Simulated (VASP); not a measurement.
Set up this calculation in VASP 6.6.1, as the native input.

```
Task                   : single point
Functional             : PBE
Dispersion             : D3(BJ)
Potentials or basis    : VASP PAW PBE potentials, release 64 (Hf_pv, S, Se)
Cutoff                 : 400 eV
k mesh                 : 9 × 9 × 1
Occupations            : gaussian, width 0.02 eV
Spin                   : no spin polarisation
Dipole correction      : yes
Further INCAR settings : ALGO = Normal; EDIFF = 1e-06; NBANDS = 18; NELMDL = -8
```

The structure of HfSeS lies in POSCAR:

```
HfSeS
1.0
    3.4340000000      0.0000000000      0.0000000000
   -1.7170000000      2.9739312366      0.0000000000
    0.0000000000      0.0000000000     32.0000000000
Hf S Se
1 1 1
Direct
    0.0000000000      0.0000000000      0.5025091259
    0.3333333333      0.6666666667      0.5508863729
    0.3333333333      0.6666666667      0.4466988729
```

The input as run:

INCAR

```
ALGO     = Normal         # electronic algorithm
DIPOL    = 0.5 0.5 0.500
EDIFF    = 1E-6           # SCF threshold, eV
ENCUT    = 400            # plane-wave cutoff, eV
GGA      = PE             # functional
GGA_COMPAT= F            
IDIPOL   = 3            
ISIF     = 2              # what is computed and relaxed
ISMEAR   = 0              # smearing method
IVDW     = 12             # dispersion correction
LASPH    = T              # aspherical terms in the spheres
LCHARG   = F              # write CHGCAR
LDIPOL   = T            
LREAL    = F              # projectors in reciprocal space
LWAVE    = F              # write WAVECAR
NBANDS   = 18             # bands
NELM     = 120            # most SCF steps
NELMDL   = -8           
PREC     = Accurate       # precision mode
SIGMA    = 0.02           # smearing width, eV
```

KPOINTS

```
k-points
0
Gamma
  9 9 1
```

Potentials or basis: VASP PAW PBE potentials, release 64 (Hf_pv, S, Se).

Command:

```console
$ cat potpaw_PBE.64/Hf_pv/POTCAR potpaw_PBE.64/S/POTCAR potpaw_PBE.64/Se/POTCAR > POTCAR
$ mpirun -np 1 vasp_std > vasp.out
```

It gave:

```
Largest force              : 0.165 eV/Å
Band gap on the k mesh     : 0.43 eV (least direct gap 0.82 eV)
Dispersion energy per atom : -0.269 eV
```

Caveat: semilocal functionals underestimate gaps, and a narrow one can read as zero; spin-orbit coupling is left out, which moves the levels of the heavy elements.

Wall time 120 s on 1 thread of Intel Xeon 8481C, on a shared host, peak memory 0.34 GiB.
